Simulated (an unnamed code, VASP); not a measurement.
# Ga3As2P in VASP and in the unnamed code

```
CELL_PARAMETERS angstrom
4.00495 0.00000 0.00000
-2.00247 3.46838 0.00000
0.00000 0.00000 9.81517
ATOMIC_POSITIONS crystal
Ga 0.00000 0.00000 0.99342
Ga 0.33333 0.66667 0.67337
Ga 0.66667 0.33333 0.33351
P 0.33333 0.66667 0.91666
As 0.66667 0.33333 0.58627
As 0.00000 0.00000 0.24676
```

Alike in both runs: task relaxation of cell and atoms; functional PBE; k mesh 12 × 12 × 4; occupations gaussian, width 0.02 eV; no spin polarisation.

|  | VASP | unnamed code |
| --- | --- | --- |
| version | VASP 6.6.1 | unnamed code |
| potentials or method | VASP PAW PBE potentials, release 64 (Ga_d, P, As) | scalar-relativistic, plane waves, PAW |
| plane-wave cutoff (eV) | 500 | 420 |
| valence electrons in the cell | 54 | 74 |

VASP gave:

* gap on the k mesh at the Fermi level, each at its own relaxed structure (eV): 0.50
* relaxed volume (Å³/atom): 22.78
* relaxed length of the cell vector where the two differ most in proportion (Å): 9.824

Estimate the unnamed code's values.

gap on the k mesh at the Fermi level, each at its own relaxed structure (eV): 0.52; relaxed volume (Å³/atom): 22.72; relaxed length of the cell vector where the two differ most in proportion (Å): 9.815.

VASP's potentials hold 54 valence electrons a cell and the unnamed code's 74, so a difference there can come from the potentials and not from the codes.

Cost of the runs:

- unnamed code: 11 s of wall time on 4 threads of an Intel Xeon 6975P-C (Granite Rapids), started by `dft run input.yaml --threads 4 --pin off --max-ram 8192MiB --backend cpu --events-out ev --progress --plain --runs-dir out`.

Each time is that of a single run on a shared host, so it is rough. The unnamed code's time covers its whole relaxation, of 2 steps. The unnamed code was a development build.
